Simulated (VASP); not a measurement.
Crystal: MnO.

```
Mn O
1.0
     0.00000    2.22391    2.22391
     2.22391    0.00000    2.22391
     2.22391    2.22391    0.00000
Mn O
1 1
Cartesian
  0.0000 0.0000 0.0000
  2.2239 2.2239 2.2239
```

Base run:

```yaml
Program: VASP 6.6.1
Functional: r2SCAN-based global hybrid with 50 % exact exchange
Potentials_or_basis: VASP PAW PBE potentials, release 64 (Mn_pv, O)
Cutoff: 520 eV
k_mesh: 6 × 6 × 6
Occupations: fermi-dirac, width 0.05 eV
Spin: collinear spin, ferromagnetic start
Starting_moments: "[4.0, 0.0] μB"
```

Its results: band gap on the k mesh 5.12 eV (least direct gap 7.33 eV); pressure -2.5 GPa; net moment 5.00 μB per cell; site moments Mn +4.65; O +0.19 μB.

Question: The run is repeated on the same cell with these changes: functional from r2SCAN-based global hybrid with 50 % exact exchange to r2SCAN-based global hybrid with 15 % exact exchange; share of exact exchange from 0.5 to 0.15. What comes out?

Answer: Band gap on the k mesh 1.45 eV (least direct gap 4.32 eV); pressure -0.4 GPa; net moment 5.00 μB per cell; site moments Mn +4.59; O +0.21 μB.

Caveats: the PAW data sets were made with another functional, which shifts forces and pressure a little; a cell with one magnetic atom can't hold antiferromagnetic order, which such compounds often take.

A k mesh can miss the band edges.

Of two timed runs behind this (inputs of 2 atoms), the shorter needed 46 min of wall time and the longer 50 min, on 4 MPI ranks of Intel Xeon Platinum 8375C (Ice Lake) or virtual AMD Turin. Launch command: `mpirun -np 4 vasp_std > vasp.out`. The hosts were shared, so the times are rough.
